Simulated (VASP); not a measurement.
# Na7Mg8F24 (a cell with a defect) in VASP: single point with PBE+D3(BJ)

Aim: the single point of Na7Mg8F24 (a cell with a defect) with PBE+D3(BJ).

Program: VASP 6.6.1. These are calculated values, not measurements. Logs are shortened: lines on timing, memory, paths and dates and some standing lists are left out, and cuts for length are marked.

## Step 1: The cell of the first run

The cell holds a defect, 39 atoms: a = 7.725 Å, b = 7.868 Å, c = 7.782 Å, α = 89.21°, β = 89.15°, γ = 92.36°.

## Step 2: Single point, PBE+D3(BJ)

Contents of INCAR:

```
ALGO = Normal ; EDIFF = 1E-6
ENCUT = 520 ; GGA = PE
GGA_COMPAT = False ; ISIF = 2
ISMEAR = -1 ; IVDW = 12
LASPH = True ; LCHARG = True
LELF = True ; LREAL = Auto
LVHAR = True ; LWAVE = False
NBANDS = 142 ; NELM = 120
PREC = Accurate ; SIGMA = 0.05
```

Contents of KPOINTS:

```
k-points
0
Gamma
  2 2 2
```

Contents of POSCAR:

```
Na7Mg8F24
1.0
    7.7233000000     -0.1609290000      0.0582090000
   -0.1609290000      7.8661900000      0.0542650000
    0.0582090000      0.0542650000      7.7815350000
Na Mg F
7 8 24
Direct
    0.0089192099     -0.0711862811      0.0147456440
   -0.0015731556     -0.0548707359      0.5449270783
   -0.0354239189      0.4809346254      0.4842186116
    0.5153321976     -0.0136888576     -0.0200672677
    0.5527787737     -0.0560619211      0.4690289898
    0.4902757457      0.4725291454      0.0257172582
    0.4995980935      0.5223616705      0.5105256146
    0.2520483304      0.2121675651      0.2250346809
    0.2556321350      0.2352472662      0.7341551784
    0.2518589790      0.7075392582      0.2504961968
    0.2451084532      0.7376131528      0.7397005738
    0.7684348727      0.2191983313      0.2065370620
    0.7613315563      0.2285102308      0.7521502562
    0.7564365193      0.7161137829      0.2311894340
    0.7350772025      0.7111800929      0.7632452599
    0.2908456178      0.2198420113     -0.0242059644
    0.2123807806     -0.0509955909      0.2012205565
    0.0285382018      0.2873577123      0.1655258704
    0.1845459889      0.1575506666      0.5007891471
    0.2464289073     -0.0353306910      0.7845846404
    0.0041943726      0.2402162795      0.8050880081
    0.3078699244      0.7294035732     -0.0273084790
    0.3249695438      0.4772572814      0.2451040163
    0.0020434581      0.6700868458      0.1916227055
    0.1696866045      0.7155652621      0.5018923083
    0.2987995698      0.4660119247      0.6919224856
   -0.0120650983      0.7385815553      0.7875339723
    0.6878219960      0.2661740609     -0.0089418561
    0.7648533952     -0.0317029534      0.1615875286
    0.4961585977      0.1708134243      0.2818659704
    0.8326561546      0.1629938777      0.4359663042
    0.7463771751     -0.0292028732      0.7800438891
    0.5086112601      0.2348365438      0.6980821704
    0.6686983091      0.6927340471     -0.0030348091
    0.7107145464      0.4556675774      0.2691760965
    0.4975397850      0.7464649365      0.3157387054
    0.8045780197      0.7637020690      0.4690750636
    0.7465113032      0.4860698147      0.6526822465
    0.4988842502      0.7376085569      0.6729178907
```

Potentials or basis: VASP PAW PBE potentials, release 64 (Na_pv, Mg, F).

Started as:

```
> cat potpaw_PBE.64/Na_pv/POTCAR potpaw_PBE.64/Mg/POTCAR potpaw_PBE.64/F/POTCAR > POTCAR
> mpirun -np 1 vasp_std > vasp.out
```

OUTCAR:

```text
EDIFF = 1E-6
   ENCUT = 520
   GGA = PE
   ISIF = 2
   ISMEAR = -1
   IVDW = 12
   LASPH = True
   LREAL = Auto
   NELM = 120
   PREC = Accurate
 IVDW          = 12

 ion  position               nearest neighbor table
   1  0.009  0.929  0.015-  17 2.16  29 2.23  27 2.34  14 3.00  10 3.19  11 3.22
   2  0.998  0.945  0.545-  37 2.12  19 2.18  25 2.31  31 2.34  11 2.98  15 3.15
   3  0.965  0.481  0.484-  38 2.12  14 3.18  13 3.21
   4  0.515  0.986  0.980-  13 3.15  12 3.19
   5  0.553  0.944  0.469-  36 2.01  39 2.28  30 2.35  14 3.06
   6  0.490  0.473  0.026-  23 2.12  34 2.18  28 2.29   8 3.08  10 3.19  14 3.21
   7  0.500  0.522  0.511-  26 2.11  39 2.13  38 2.25  36 2.31  15 3.06  10 3.19  11 3.19
   8  0.252  0.212  0.225-  18 1.91  16 1.96  30 1.98  17 2.09  23 2.15  19 2.23   6 3.08
   9  0.256  0.235  0.734-  26 1.86  16 1.91  33 1.97  19 2.00  21 2.01  20 2.16
  10  0.252  0.708  0.250-  23 1.92  17 1.97  36 1.98  24 2.00  25 2.05  22 2.20   7 3.19   6 3.19
                             1 3.19
  11  0.245  0.738  0.740-  20 1.82  22 1.88  25 1.96  27 2.02  39 2.02  26 2.23   2 2.98   7 3.19
                             1 3.22
  12  0.768  0.219  0.207-  28 1.84  31 1.91  35 2.00  29 2.01  18 2.08  30 2.19   4 3.19  13 3.54
[... 17 lines left out ...]
  26  0.299  0.466  0.692-   9 1.86   7 2.11  11 2.23
  27  0.988  0.739  0.788-  15 1.97  11 2.02   1 2.34
  28  0.688  0.266  0.991-  12 1.84  13 1.97   6 2.29
  29  0.765  0.968  0.162-  12 2.01  14 2.05   1 2.23
  30  0.496  0.171  0.282-   8 1.98  12 2.19   5 2.35
  31  0.833  0.163  0.436-  12 1.91   2 2.34  13 2.58
  32  0.746  0.971  0.780-  13 2.03  15 2.05
  33  0.509  0.235  0.698-   9 1.97  13 2.01
  34  0.669  0.693  0.997-  15 1.88  14 1.96   6 2.18
  35  0.711  0.456  0.269-  12 2.00  14 2.08
  36  0.498  0.746  0.316-  10 1.98   5 2.01  14 2.12   7 2.31
  37  0.805  0.764  0.469-  14 1.93   2 2.12  15 2.37
  38  0.747  0.486  0.653-  15 1.98   3 2.12  13 2.17   7 2.25
  39  0.499  0.738  0.673-  15 1.98  11 2.02   7 2.13   5 2.28

  LATTYP: Found a triclinic cell.
 ALAT       =    10.9902181653
 B/A-ratio  =     0.7080789294
 C/A-ratio  =     1.0237718909
 COS(alpha) =     0.0006170954
 COS(beta)  =     0.5213282649
 COS(gamma) =     0.6982601170

  Lattice vectors:

 A1 = (  -0.2191380000,   7.8119250000,  -7.7272700000)
 A2 = (  -0.0582090000,  -0.0542650000,  -7.7815350000)
 A3 = (  -7.8842290000,   8.0271190000,  -0.0039440000)

Analysis of symmetry for initial positions (statically):
=====================================================================
 Subroutine PRICEL returns:
 Original cell was already a primitive cell.

 Routine SETGRP: Setting up the symmetry group for a
 triclinic supercell.

 Subroutine GETGRP returns: Found  1 space group operations
 (whereof  1 operations were pure point group operations)
[... 183 lines left out ...]
   PSTRESS=    0.0 pullay stress
   NELECT =     233.0000    total number of electrons
   NUPDOWN=      -1.0000    fix difference up-down
   EMIN   =  10.00;   EMAX   =-10.00  energy-range for DOS
   EFERMI =   0.00;   METHOD = LEGACY
   ISMEAR =    -1;   SIGMA  =   0.05  broadening in eV -4-tet -1-fermi 0-gaus
   EFERMI_NEDOS =   21; number of points for ismear=-14 and -15
   IALGO  =     38    algorithm
   IMIX   =      4    mixing-type and parameters
     AMIX     =   0.40;   BMIX     =  1.00
     AMIX_MAG =   1.60;   BMIX_MAG =  1.00
  volume/ion in A,a.u.               =      12.12        81.76
  Fermi-wavevector in a.u.,A,eV,Ry     =   1.293381  2.444135 22.760290  1.672834
  Thomas-Fermi vector in A             =   2.425030
   LORBIT       =      0    0 simple, 1 ext, 2 COOP (PROOUT), +10 PAW based schemes
   GGA     = PE    functional components
   LHFCALC =     F    Hartree Fock is set to
   AEXX    =    0.0000 exact exchange contribution
   IVDW    =    12    specifies the selected vdW correction
   LEPSILON=     F    determine dielectric tensor
   LRPA    =     F    only Hartree local field effects (RPA)
 non-spin polarized calculation
  energy-cutoff  :      520.00
  volume of cell :      472.50
 maximum number of plane-waves:     12763
 NGX is ok and might be reduce to    60
   NGX = 29   NGY = 29   NGZ = 29

 number of electron     232.9999994 magnetization

 Free energy of the ion-electron system (eV)
  ---------------------------------------------------
  ext. energy  EPLUGINS =         0.00000000
  ---------------------------------------------------
  free energy    TOTEN  =      -184.71259387 eV

  energy without entropy =     -184.56153283  energy(sigma->0) =     -184.63706335

 E-fermi :  -1.8211     XC(G=0):  -9.1844

 val. band max:       -1.8627426770   @ k =   0.0000   0.0000   0.0000
 cond. band min:       4.5300606723   @ k =   0.0000   0.0000   0.0000
 fundamental gap:      6.3928033493
 Fermi energy:        -1.8211005793

 k-point     1 :       0.0000    0.0000    0.0000
  band No.  band energies     occupation
      1     -22.3872      2.00000
      2     -22.2384      2.00000
      3     -22.2213      2.00000
      4     -22.1624      2.00000
      5     -22.1174      2.00000
      6     -22.0227      2.00000
[... 1037 lines left out ...]
    127      10.1232      0.00000
    128      10.1932      0.00000
 [bands above 128 left out]

------------------------ aborting loop because EDIFF is reached ----------------------------------------

 Edisp (eV)   -5.52568

 E8    (eV) :    -2.1522

  FORCE on cell =-STRESS in cart. coord.  units (eV):
  Direction    XX          YY          ZZ          XY          YZ          ZX
  --------------------------------------------------------------------------------------
  -------------------------------------------------------------------------------------
  Total       0.59042     0.30472     4.49083     3.61904     1.13585     0.31856
  in kB       2.00203     1.03328    15.22777    12.27164     3.85151     1.08021
  external pressure =        6.09 kB  Pullay stress =        0.00 kB

 VOLUME and BASIS-vectors are now :
 -----------------------------------------------------------------------------
  energy-cutoff  :      520.00
  volume of cell :      472.50
      direct lattice vectors                 reciprocal lattice vectors
     7.723300000 -0.160929000  0.058209000     0.129541138  0.002657006 -0.000987548
    -0.160929000  7.866190000  0.054265000     0.002657006  0.127186961 -0.000906821
     0.058209000  0.054265000  7.781535000    -0.000987548 -0.000906821  0.128523060

 POSITION                                       TOTAL-FORCE (eV/Angst)
 -----------------------------------------------------------------------------------
     -0.07973      7.30559      0.16566         0.193135      0.120182     -0.660034
      7.59077      7.30346      4.34977         0.091978      0.309836     -0.044792
      7.40050      3.65417      3.85021         0.375302      0.033971     -0.512225
      3.87838      7.72875      7.70890        -0.352758     -0.104096      0.093468
      4.14467      7.36169      3.73316         0.248745      1.268361      0.646895
      3.71200      3.63950      0.25430        -0.035444     -0.277227     -0.393598
[... 31 lines left out ...]
      5.72530      3.73880      5.14870         0.043480     -0.669578      1.087307
      3.77350      5.75840      5.30540         0.135136      0.559410      0.461807
 -----------------------------------------------------------------------------------
    total drift:                                0.001783     -0.002018     -0.010086

  FREE ENERGIE OF THE ION-ELECTRON SYSTEM (eV)
  ---------------------------------------------------
  free  energy   TOTEN  =      -190.2382787361 eV

  energy  without entropy=     -190.0872176967  energy(sigma->0) =     -190.16274822
```

OSZICAR:

```text
N       E                     dE             d eps       ncg     rms          rms(c)
DAV:   1     0.295659718284E+04    0.29566E+04   -0.11589E+05  2272   0.180E+03
DAV:   2     0.241526729865E+03   -0.27151E+04   -0.25826E+04  2496   0.491E+02
DAV:   3    -0.179701536917E+03   -0.42123E+03   -0.41480E+03  2380   0.211E+02
[... 18 lines left out ...]
DAV:  22    -0.184712594930E+03    0.38845E-04   -0.12357E-04  2512   0.359E-02    0.379E-02
DAV:  23    -0.184712593711E+03    0.12187E-05   -0.57427E-05  2536   0.244E-02    0.164E-02
DAV:  24    -0.184712594938E+03   -0.12272E-05   -0.23314E-05  2392   0.155E-02    0.158E-02
DAV:  25    -0.184712593785E+03    0.11528E-05   -0.86515E-06  1520   0.791E-03    0.433E-03
DAV:  26    -0.184712593870E+03   -0.85147E-07   -0.13785E-06  1376   0.410E-03
   1 F= -.19023828E+03 E0= -.19016275E+03  d E =-.151061E+00
```

stdout:

```text
POSCAR found type information on POSCAR NaMgF
 POSCAR found :  3 types and      39 ions
 scaLAPACK will be used
 LDA part: xc-table for (Slater+PW92), standard interpolation
 POSCAR, INCAR and KPOINTS ok, starting setup
 FFT: planning ... GRIDC
 FFT: planning ... GRID_SOFT
 FFT: planning ... GRID
 WAVECAR not read
 entering main loop
```

It took 24 min on 1 thread of Intel Xeon 8259CL, shared host; peak memory 0.7 GiB.

What came out:

| Quantity | Value |
| --- | --- |
| Free energy | -190.2383 eV |
| Pressure | 0.6 GPa |
| Largest force | 1.943 eV/Å |
| Band gap on the k mesh | zero (an odd number of electrons rules out a gap without spin polarisation) |
| Dispersion energy per atom | -0.142 eV |

Forces on the atoms (eV/Å):
```
Na   0.193  0.120 -0.660
Na   0.092  0.310 -0.045
Na   0.375  0.034 -0.512
Na  -0.353 -0.104  0.093
Na   0.249  1.268  0.647
Na  -0.035 -0.277 -0.394
Na   0.299 -0.775 -0.924
Mg   0.219 -0.146  0.708
Mg  -0.466 -1.166 -0.016
Mg  -0.341  0.342 -0.498
Mg   0.046 -1.911 -0.345
Mg   0.190  0.245  0.987
Mg  -0.376  0.317 -0.219
Mg  -0.361 -0.375  0.036
Mg   0.550  0.389 -0.955
F    0.817  0.282  0.807
F    0.238  0.687  0.524
F   -0.894 -0.418  0.458
F    0.466  0.651 -0.520
F   -0.031  1.713 -0.567
F   -0.274 -0.091 -0.741
F    0.288 -0.720  1.292
F   -0.627 -0.908  0.527
F   -0.083  0.183  0.051
F    0.403  0.038 -0.610
F   -0.963  1.115  0.414
F   -0.133 -0.225  0.074
F   -0.252 -0.007 -1.319
F    0.123 -0.097  0.099
F    0.097 -0.204 -0.187
F   -0.184  0.153  1.250
F   -0.037  0.419 -0.340
F    0.638 -0.743 -0.280
F    0.142 -0.189  0.042
F    0.187  0.639  0.233
F    0.024 -0.386 -0.981
F   -0.408 -0.052  0.320
F    0.043 -0.670  1.087
F    0.135  0.559  0.462
```

Stress tensor (GPa, compression positive):
```
0.20 1.23 0.11
1.23 0.10 0.39
0.11 0.39 1.52
```

Caveat: the k points lie up to 0.41 Å⁻¹ apart, too coarse for converged energies and pressures of a metal; an odd number of electrons without spin polarisation forces a metal; a magnetic or distorted state may lie lower.

The gap in the log of VASP goes by the Fermi energy; the results here count the filled bands.